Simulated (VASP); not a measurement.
Write the native input for VASP 6.6.1 that does the following.

```
Task                   : single point
Functional             : PBE
Potentials or basis    : VASP PAW PBE potentials, release 64 (Al, Sn_d)
Cutoff                 : 500 eV
k mesh                 : 6 × 6 × 4
Occupations            : gaussian, width 0.1 eV
Spin                   : collinear spin
Starting moments       : [-2.0, 0.0] μB
Dipole correction      : no
Further INCAR settings : ALGO = Normal; EDIFF = 1e-06; NBANDS = 20
```

The structure of AlSn lies in POSCAR:

```
AlSn
1.0
    4.1981056157      0.0000000000      0.0000000000
   -2.0990528078      3.6356661109      0.0000000000
    0.0000000000      0.0000000000      3.3068470000
Al Sn
1 1
Direct
    0.0000000000      0.0000000000      0.0000000000
    0.3333333333      0.6666666667      0.5000000000
```

One way to write it, as run:

INCAR

```
SYSTEM = AlSn
PREC = Accurate
ENCUT = 500
EDIFF = 1E-6
ISMEAR = 0
SIGMA = 0.1
LREAL = .FALSE.
LASPH = .TRUE.
NELM = 200
ALGO = Normal
ISIF = 2
LWAVE = .FALSE.
LCHARG = .FALSE.
ISPIN = 2
MAGMOM = -2 0
LORBIT = 11
GGA = PE
NBANDS = 20
GGA_COMPAT = .FALSE.
```

KPOINTS

```
regular mesh
0
G
  6 6 4
  0 0 0
```

Potentials or basis: VASP PAW PBE potentials, release 64 (Al, Sn_d).

Command:

```console
$ cat potpaw_PBE.64/Al/POTCAR potpaw_PBE.64/Sn_d/POTCAR > POTCAR
$ mpirun -np 1 vasp_std > vasp.out
```

It gave:

| Quantity | Value |
| --- | --- |
| Pressure | 1.1 GPa |
| Net moment | 0.00 μB per cell |
| Valence electrons inside the program's atomic spheres | Al 0.76; Sn 12.29 |

Caveat: the k points lie up to 0.48 Å⁻¹ apart.

It took 23 s on 1 thread of Intel Xeon 8481C, with other jobs on the host, peak memory 0.19 GiB.
